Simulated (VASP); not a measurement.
# CoSi2 in VASP: single point with PBE

Aim: the single point of CoSi2 with PBE.

Everything below comes from runs of VASP 6.6.1. Logs are shortened: lines on timing, memory, paths and dates and some standing lists are left out, and cuts for length are marked.

## 1. The cell of the first run

The cell holds a slab with vacuum, 6 atoms: a = 3.952 Å, b = 3.952 Å, c = 29.359 Å, α = 90.00°, β = 90.00°, γ = 120.00°.

## 2. Single point, PBE

The input, INCAR:

```
SYSTEM = CoSi2
  PREC = Accurate
  ENCUT = 520
  EDIFF = 1E-6
  ISMEAR = 1
  SIGMA = 0.1
  LREAL = .False.
  LASPH = .True.
  NELM = 120
  ALGO = Normal
  ISIF = 2
  LWAVE = .False.
  LCHARG = .True.
  LDIPOL = .True.
  IDIPOL = 3
  DIPOL = 0.5 0.5 0.710
  GGA = PE
  LELF = .True.
  LVHAR = .True.
  LVACPOTAV = .True.
  NBANDS = 26
  GGA_COMPAT = .False.
  NELMDL = -8
```

The input, KPOINTS:

```
Automatic mesh
0
Gamma
  12 12 1
  0 0 0
```

The input, POSCAR:

```
CoSi2
1.0
    3.9524619085      0.0000000000      0.0000000000
   -1.9762309542      3.4229324203      0.0000000000
    0.0000000000      0.0000000000     29.3592692230
Si Co
4 2
Direct
    0.3333333333      0.6666666667      0.6424601228
    0.6666666667      0.3333333333      0.6830955135
    1.0000000000      0.0000000000      0.7360728287
    0.3333333333      0.6666666667      0.7804404156
    1.0000000000      0.0000000000      0.6554409318
    0.6666666667      0.3333333333      0.7599396025
```

Potentials or basis: VASP PAW PBE potentials, release 64 (Si, Co).

Started as:

```
$ cat potpaw_PBE.64/Si/POTCAR potpaw_PBE.64/Co/POTCAR > POTCAR
$ mpirun -np 1 vasp_std > vasp.out
```

OUTCAR:

```text
SYSTEM = CoSi2
   PREC = Accurate
   ENCUT = 520
   EDIFF = 1E-6
   ISMEAR = 1
   LREAL = .False.
   LASPH = .True.
   NELM = 120
   ISIF = 2
   GGA = PE
   NELMDL = -8

 ion  position               nearest neighbor table
   1  0.333  0.667  0.642-   5 2.31   5 2.31   5 2.31   2 2.58   2 2.58   2 2.58
   2  0.667  0.333  0.683-   6 2.26   5 2.42   5 2.42   5 2.42   1 2.58   1 2.58   1 2.58   3 2.76
                             3 2.76   3 2.76
   3  0.000  0.000  0.736-   5 2.37   6 2.39   6 2.39   6 2.39   4 2.63   4 2.63   4 2.63   2 2.76
                             2 2.76   2 2.76
   4  0.333  0.667  0.780-   6 2.36   6 2.36   6 2.36   3 2.63   3 2.63   3 2.63
   5  0.000  0.000  0.655-   1 2.31   1 2.31   1 2.31   3 2.37   2 2.42   2 2.42   2 2.42
   6  0.667  0.333  0.760-   2 2.26   4 2.36   4 2.36   4 2.36   3 2.39   3 2.39   3 2.39

  LATTYP: Found a hexagonal cell.
 ALAT       =     3.9524619085
 C/A-ratio  =     7.4280966908

  Lattice vectors:

 A1 = (   3.9524619085,   0.0000000000,   0.0000000000)
 A2 = (  -1.9762309542,   3.4229324203,   0.0000000000)
 A3 = (   0.0000000000,   0.0000000000,  29.3592692230)

Analysis of symmetry for initial positions (statically):
=====================================================================
 Subroutine PRICEL returns:
 Original cell was already a primitive cell.

 Routine SETGRP: Setting up the symmetry group for a
 hexagonal supercell.

 Subroutine GETGRP returns: Found  6 space group operations
 (whereof  6 operations were pure point group operations)
 out of a pool of 24 trial point group operations.

The static configuration has the point symmetry C_3v.

Analysis of symmetry for dynamics (positions and initial velocities):
=====================================================================
 Subroutine PRICEL returns:
 Original cell was already a primitive cell.

 Routine SETGRP: Setting up the symmetry group for a
 hexagonal supercell.

 Subroutine GETGRP returns: Found  6 space group operations
 (whereof  6 operations were pure point group operations)
 out of a pool of 24 trial point group operations.

The dynamic configuration has the point symmetry C_3v.

 Subroutine INISYM returns: Found  6 space group operations
 (whereof  6 operations are pure point group operations),
 and found     1 'primitive' translations

----------------------------------------------------------------------------------------

                                     Primitive cell

  volume of cell :     397.2018

  direct lattice vectors                    reciprocal lattice vectors
     3.952461909  0.000000000  0.000000000     0.253006866  0.146073582  0.000000000
    -1.976230954  3.422932420  0.000000000     0.000000000  0.292147164  0.000000000
     0.000000000  0.000000000 29.359269223     0.000000000  0.000000000  0.034060793

  length of vectors
     3.952461909  3.952461909 29.359269223     0.292147164  0.292147164  0.034060793

  position of ions in fractional coordinates (direct lattice)
     0.333333333  0.666666667  0.642460123
     0.666666667  0.333333333  0.683095513
     0.000000000  0.000000000  0.736072829
     0.333333333  0.666666667  0.780440416
     0.000000000  0.000000000  0.655440932
     0.666666667  0.333333333  0.759939602

  ion indices of the primitive-cell ions
   primitive index   ion index
                 1           1
                 2           2
                 3           3
                 4           4
                 5           5
                 6           6

----------------------------------------------------------------------------------------

 KPOINTS: Automatic mesh

Automatic generation of k-mesh.
 Grid dimensions read from file:
 generate k-points for:   12   12    1

 Generating k-lattice:

  Cartesian coordinates                     Fractional coordinates (reciprocal lattice)
     0.021083905  0.012172799  0.000000000     0.083333333  0.000000000  0.000000000
     0.000000000  0.024345597  0.000000000     0.000000000  0.083333333  0.000000000
     0.000000000  0.000000000  0.034060793     0.000000000  0.000000000  1.000000000

  Length of vectors
     0.024345597  0.024345597  0.034060793

  Shift w.r.t. Gamma in fractional coordinates (k-lattice)
     0.000000000  0.000000000  0.000000000

 Subroutine IBZKPT returns following result:
 ===========================================

 Found     19 irreducible k-points:

 Following reciprocal coordinates:
            Coordinates               Weight
  0.000000  0.000000  0.000000      1.000000
  0.083333 -0.000000  0.000000      6.000000
  0.166667 -0.000000  0.000000      6.000000
  0.250000  0.000000  0.000000      6.000000
  0.333333 -0.000000  0.000000      6.000000
  0.416667  0.000000  0.000000      6.000000
[... 11 lines left out ...]
  0.333333  0.250000  0.000000     12.000000
  0.333333  0.333333  0.000000      2.000000
   k-points           NKPTS =     19   k-points in BZ     NKDIM =     19   number of bands    NBANDS=     26
   number of dos      NEDOS =    301   number of ions     NIONS =      6
   total plane-waves  NPLWV = 201600
   dimension x,y,z NGX =    30 NGY =   30 NGZ =  224
   dimension x,y,z NGXF=    60 NGYF=   60 NGZF=  448
   ions per type =               4   2
   NGX,Y,Z   is equivalent  to a cutoff of  12.62, 12.62, 12.68 a.u.
   NGXF,Y,Z  is equivalent  to a cutoff of  25.24, 25.24, 25.37 a.u.
 SYSTEM =  CoSi2
   PREC   = accura    normal or accurate (medium, high low for compatibility)
   ISTART =      0    job   : 0-new  1-cont  2-samecut
   ICHARG =      2    charge: 1-file 2-atom 10-const
   ISPIN  =      1    spin polarized calculation?
   LNONCOLLINEAR =      F non collinear calculations
   LSORBIT =      F    spin-orbit coupling
   LASPH  =      T    aspherical Exc in radial PAW
   ENCUT  =  520.0 eV  38.22 Ry    6.18 a.u.   7.35  7.35 54.59*2*pi/ulx,y,z
   NELM   =    120;   NELMIN=  2; NELMDL= -8     # of ELM steps
   EDIFF  = 0.1E-05   stopping-criterion for ELM
   LREAL  =      F    real-space projection
   EDIFFG = 0.1E-04   stopping-criterion for IOM
   NSW    =      0    number of steps for IOM
   IBRION =     -1    ionic relax: 0-MD 1-quasi-New 2-CG
   NFREE  =      0    steps in history (QN), initial steepest desc. (CG)
   ISIF   =      2    stress and relaxation
   ISYM   =      2    0-nonsym 1-usesym 2-fastsym
   POTIM  = 0.5000    time-step for ionic-motion
   TEBEG  =    0.0;   TEEND  =   0.0 temperature during run
   PSTRESS=    0.0 pullay stress
   NELECT =      34.0000    total number of electrons
   NUPDOWN=      -1.0000    fix difference up-down
   EMIN   =  10.00;   EMAX   =-10.00  energy-range for DOS
   EFERMI =   0.00;   METHOD = LEGACY
   ISMEAR =     1;   SIGMA  =   0.10  broadening in eV -4-tet -1-fermi 0-gaus
   EFERMI_NEDOS =   21; number of points for ismear=-14 and -15
   IALGO  =     38    algorithm
   IMIX   =      4    mixing-type and parameters
     AMIX     =   0.40;   BMIX     =  1.00
     AMIX_MAG =   1.60;   BMIX_MAG =  1.00
  volume/ion in A,a.u.               =      66.20       446.74
  Fermi-wavevector in a.u.,A,eV,Ry     =   0.721491  1.363420  7.082496  0.520549
  Thomas-Fermi vector in A             =   1.811212
   LORBIT       =      0    0 simple, 1 ext, 2 COOP (PROOUT), +10 PAW based schemes
   GGA     = PE    functional components
   LHFCALC =     F    Hartree Fock is set to
   AEXX    =    0.0000 exact exchange contribution
   IVDW    =     0    specifies the selected vdW correction
   LEPSILON=     F    determine dielectric tensor
   LRPA    =     F    only Hartree local field effects (RPA)
 non-spin polarized calculation
 Methfessel and Paxton  Order N= 1 SIGMA  =   0.10
  energy-cutoff  :      520.00
  volume of cell :      397.20
 maximum number of plane-waves:     10773
 NGX is ok and might be reduce to    30
   NGX = 15   NGY = 15   NGZ =109

 dipolmoment           0.000000      0.000000     -0.000202 electrons x Angstroem

 number of electron      34.0000006 magnetization

 dipolmoment           0.000000      0.000000      0.000210 electrons x Angstroem

 Free energy of the ion-electron system (eV)
  ---------------------------------------------------
  ext. energy  EPLUGINS =         0.00000000
  ---------------------------------------------------
  free energy    TOTEN  =       -35.98575325 eV

  energy without entropy =      -35.98162978  energy(sigma->0) =      -35.98437876

 E-fermi :  -2.1449     XC(G=0):  -2.9586

 val. band max:       -2.1545163030   @ k =   0.2500   0.1667   0.0000
 cond. band min:      -2.1111566764   @ k =   0.3333   0.2500   0.0000
 fundamental gap:      0.0433596266
 Fermi energy:        -2.1448639368

 k-point     1 :       0.0000    0.0000    0.0000
  band No.  band energies     occupation
      1     -14.4358      2.00000
      2     -12.3883      2.00000
      3      -8.5322      2.00000
      4      -5.9430      2.00000
      5      -5.9430      2.00000
      6      -5.7253      2.00000
[... 18 lines left out ...]
     25       1.0529      0.00000
     26       1.8405      0.00000

 k-point     2 :       0.0833   -0.0000    0.0000
  band No.  band energies     occupation
      1     -14.3506      2.00000
      2     -12.3050      2.00000
      3      -8.5043      2.00000
      4      -6.3183      2.00000
      5      -5.9710      2.00000
      6      -5.8699      2.00000
[... 18 lines left out ...]
     25       1.9094      0.00000
     26       2.3540      0.00000

 k-point     3 :       0.1667   -0.0000    0.0000
  band No.  band energies     occupation
      1     -14.0964      2.00000
      2     -12.0580      2.00000
      3      -8.4627      2.00000
      4      -7.0578      2.00000
      5      -6.2244      2.00000
      6      -6.0091      2.00000
[... 427 lines left out ...]
 k-point    18 :       0.3333    0.2500    0.0000
  band No.  band energies     occupation
      1     -11.4792      2.00000
      2     -10.6384      2.00000
      3      -9.9252      2.00000
      4      -9.5664      2.00000
      5      -7.5068      2.00000
      6      -6.6125      2.00000
[... 18 lines left out ...]
     25       3.3677      0.00000
     26       3.9636      0.00000

 k-point    19 :       0.3333    0.3333    0.0000
  band No.  band energies     occupation
      1     -10.8529      2.00000
      2     -10.7324      2.00000
      3     -10.4530      2.00000
      4      -9.4881      2.00000
      5      -7.3362      2.00000
      6      -7.1847      2.00000
[... 18 lines left out ...]
     25       3.6841      0.00000
     26       4.0903      0.00000

------------------------ aborting loop because EDIFF is reached ----------------------------------------

  FORCE on cell =-STRESS in cart. coord.  units (eV):
  Direction    XX          YY          ZZ          XY          YZ          ZX
  --------------------------------------------------------------------------------------
  -------------------------------------------------------------------------------------
  Total       -6.4683113     -6.4683113     -0.1818484     -0.0000000      0.0000000      0.0000000
  in kB      -26.0909706    -26.0909706     -0.7335146     -0.0000000      0.0000000      0.0000000
  external PRESSURE =     -17.6384853 kB  Pullay stress =       0.0000000 kB

 VOLUME and BASIS-vectors are now :
 -----------------------------------------------------------------------------
  energy-cutoff  :      520.00
  volume of cell :      397.20
      direct lattice vectors                 reciprocal lattice vectors
     3.952461909  0.000000000  0.000000000     0.253006866  0.146073582  0.000000000
    -1.976230954  3.422932420  0.000000000     0.000000000  0.292147164  0.000000000
     0.000000000  0.000000000 29.359269223     0.000000000  0.000000000  0.034060793

 POSITION                                       TOTAL-FORCE (eV/Angst)
 -----------------------------------------------------------------------------------
     -0.00000      2.28195     18.86216         0.000000      0.000000     -0.667741
      1.97623      1.14098     20.05519        -0.000000     -0.000000     -0.282829
      0.00000      0.00000     21.61056        -0.000000      0.000000      0.046896
     -0.00000      2.28195     22.91316         0.000000     -0.000000     -0.052280
      0.00000      0.00000     19.24327        -0.000000     -0.000000      0.993909
      1.97623      1.14098     22.31127        -0.000000      0.000000     -0.037955
 -----------------------------------------------------------------------------------
    total drift:                                0.000000     -0.000000      0.000164

  FREE ENERGIE OF THE ION-ELECTRON SYSTEM (eV)
  ---------------------------------------------------
  free  energy   TOTEN  =       -35.9857532459 eV

  energy  without entropy=      -35.9816297802  energy(sigma->0) =      -35.98437876

 vacuum level on the upper side and lower side of the slab         2.979         2.976
```

Wall time 9.4 min (1 thread of Intel Xeon (Emerald Rapids), shared host); peak memory 0.54 GiB.

Results:

| Item | Value |
| --- | --- |
| Free energy | -35.9858 eV |
| Largest force | 0.994 eV/Å |
| Band gap on the k mesh | zero (bands 17 and 18 overlap by 1.69 eV) |

Forces in eV/Å, atoms in the order of the input:
```
Si   0.000  0.000 -0.668
Si   0.000  0.000 -0.283
Si   0.000  0.000  0.047
Si   0.000  0.000 -0.052
Co   0.000  0.000  0.994
Co   0.000  0.000 -0.038
```

Levels at points of the mesh, in eV from the Fermi level:
| k point | band 15 | band 16 | band 17 | band 18 | band 19 | band 20 |
| --- | --- | --- | --- | --- | --- | --- |
| (0.00, 0.00, 0.00) | 0.56 | 0.56 | 1.44 | 1.62 | 2.11 | 2.11 |
| (0.50, 0.00, 0.00) | -1.22 | -1.20 | -0.57 | 0.04 | 1.25 | 1.26 |

Spin polarisation is off, so any magnetic state and its effect on volume and gap are missing.

The gap in the log of VASP goes by the Fermi energy; the results here count the filled bands.